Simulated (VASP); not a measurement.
**WSe2: single point with PBEsol**

The system is WSe2, a slab with vacuum.

```xyz
3
Lattice="3.3179 0.0000 0.0000 -1.6590 2.7441 0.0000 0.0000 0.0000 16.6581" Properties=species:S:1:pos:R:3 pbc="T T T"
W     0.0000    0.0000    0.0000
Se    0.0000    1.8294    1.6623
Se    0.0000    1.8294   14.9959
```

This cell differs from its parent crystal: strain -0.0450 x Voigt [0, 1, 0, 0, 0, 0].

```
Program             : VASP 6.6.1
Task                : single point
Functional          : PBEsol
Potentials or basis : VASP PAW PBE potentials, release 64 (W_sv, Se)
Cutoff              : 520 eV
k mesh              : 12 × 12 × 2
Occupations         : gaussian, width 0.05 eV
Spin                : no spin polarisation
```

```
Largest force          : 0.506 eV/Å
Band gap on the k mesh : 1.71 eV (least direct gap 1.75 eV)
```

Forces on the atoms (eV/Å):
```
W    0.000 -0.429  0.000
Se   0.000  0.215  0.459
Se   0.000  0.215 -0.459
```

Levels at points of the mesh, in eV from the valence-band top:
```csv
k point,band 9,band 10,band 11,band 12,band 13,band 14,band 15,band 16,band 17,band 18
"(0.00, 0.00, 0.00)",-2.31,-2.09,-1.27,-1.07,-0.46,2.94,3.18,3.38,3.57,4.41
"(0.50, 0.00, 0.00)",-4.36,-2.91,-2.23,-1.11,-0.63,2.50,3.00,3.84,4.51,4.78
"(0.00, 0.50, 0.00)",-4.27,-3.39,-2.12,-1.18,-0.93,2.69,2.95,3.75,4.49,4.72
"(0.00, 0.00, 0.50)",-2.31,-2.09,-1.27,-1.07,-0.46,2.94,3.18,3.38,3.57,4.52
"(0.50, 0.00, 0.50)",-4.36,-2.91,-2.23,-1.11,-0.63,2.50,3.00,3.84,4.52,4.78
"(0.00, 0.50, 0.50)",-4.27,-3.39,-2.12,-1.18,-0.93,2.69,2.95,3.75,4.49,4.72
```

It took 2.7 min on 1 thread of AMD EPYC 9R45 96-Core Processor (Zen 5), with other jobs on the host, peak memory 0.41 GiB.

Caveat: the cell differs from its parent crystal (strain -0.0450 x Voigt [0, 1, 0, 0, 0, 0]); there is no dipole correction, which matters where the two faces differ; the PAW data sets were made with another functional, which shifts forces and pressure a little; spin-orbit coupling is left out, which moves the levels of the heavy elements.
